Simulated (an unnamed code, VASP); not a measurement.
LaHfO: VASP beside the unnamed code

The input INCAR:

```
SYSTEM = LaHfO
PREC     = Accurate       ! precision mode
ENCUT    = 600            ! plane-wave cutoff, eV
EDIFF    = 1E-6           ! SCF threshold, eV
ISMEAR   = 0              ! smearing method
SIGMA    = 0.2            ! smearing width, eV
LREAL    = .FALSE.        ! projectors in reciprocal space
LASPH    = .TRUE.         ! aspherical terms in the spheres
NELM     = 80             ! most SCF steps
ALGO     = Normal         ! electronic algorithm
ISIF     = 3              ! what is computed and relaxed
LWAVE    = .FALSE.        ! write WAVECAR
LCHARG   = .FALSE.        ! write CHGCAR
GGA      = PE             ! functional
IBRION   = 2              ! ionic algorithm
NSW      = 36             ! ionic steps
EDIFFG   = -0.08          ! ionic threshold
```

File KPOINTS:

```
regular mesh
0
G
  5 5 2
  0 0 0
```

File POSCAR:

```
LaHfO
1.0
    3.7000000000      0.0000000000      0.0000000000
   -1.8500000000      3.2042939900      0.0000000000
    0.0000000000      0.0000000000      9.5700000000
La Hf O
2 2 2
Direct
    0.3333333300      0.6666666700      0.3350000000
    0.6666666700      0.3333333300      0.6650000000
    0.3333333300      0.6666666700      0.8800000000
    0.6666666700      0.3333333300      0.1200000000
    0.6666666700      0.3333333300      0.4080000000
    0.3333333300      0.6666666700      0.5920000000
```

Input for the unnamed code:

```yaml
crystal:
  lattice:
    - [3.7, 0.0, 0.0]
    - [-1.85, 3.20429399, 0.0]
    - [0.0, 0.0, 9.57]
  atoms:
    - { symbol: La, position: [0.33333333, 0.66666667, 0.335] }
    - { symbol: La, position: [0.66666667, 0.33333333, 0.665] }
    - { symbol: Hf, position: [0.33333333, 0.66666667, 0.88] }
    - { symbol: Hf, position: [0.66666667, 0.33333333, 0.12] }
    - { symbol: O, position: [0.66666667, 0.33333333, 0.408] }
    - { symbol: O, position: [0.33333333, 0.66666667, 0.592] }
basis:
  ecutwfc: 420
kpoints:
  mp_grid: { grid: [5, 5, 2] }
hamiltonian:
  xc: pbe
scf:
  occupations: { method: gaussian, width: 0.2 }
  lower_state_search: "off"
output:
  forces: true
  stress: true
  eigenvalues: true
relax:
  adjacent_minimum: "off"
  f_tol: 0.08
  max_steps: 16
  cell: { stress_tol: 0.8 }
```

Alike in both runs: task relaxation of cell and atoms; functional PBE; k mesh 5 × 5 × 2; occupations gaussian, width 0.2 eV; no spin polarisation.

|  | VASP | unnamed code |
| --- | --- | --- |
| version | VASP 6.6.1 | unnamed code |
| potentials or method | VASP PAW PBE potentials, release 64 (La, Hf_pv, O), cutoff 600 eV | scalar-relativistic, plane waves, PAW |
| valence electrons in the cell | 54 | 86 |

|  | VASP | unnamed code | unnamed code less VASP |
| --- | --- | --- | --- |
| gap on the k mesh at the Fermi level, each at its own relaxed structure (eV) | none | none | - |
| relaxed volume (Å³/atom) | 23.73 | 24.11 | +0.377 |
| relaxed cell length with the largest relative difference (Å) | 11.599 | 11.741 | +0.1415 |

A gap of «none» marks a metal or a gap that the smearing closes. VASP's potentials hold 54 valence electrons a cell and the unnamed code's 86, so a difference there can come from the potentials and not from the codes.

The k mesh is coarse, so the values compare programs but aren't converged. Spin-orbit coupling is off throughout. Noted on VASP's run: the volume moved by over 15 %.

Run times:

|  | VASP | unnamed code |
| --- | --- | --- |
| wall time | not given | 63 s |
| run on | 1 core | 1 thread |
| processor | Intel Xeon 6975P-C (Granite Rapids) | Intel Xeon Platinum 8259CL (Skylake/Cascade Lake) |
| launch command | `mpirun -np 1 vasp_std > vasp.out` | `dft run input.yaml --threads 1 --pin off --max-ram 2560MiB --backend cpu --events-out ev --progress --plain --runs-dir out` |

Each time is that of a single run on a host shared with other jobs, which can slow it. The unnamed code's time covers its whole relaxation, of 10 steps. The unnamed code was a development build.
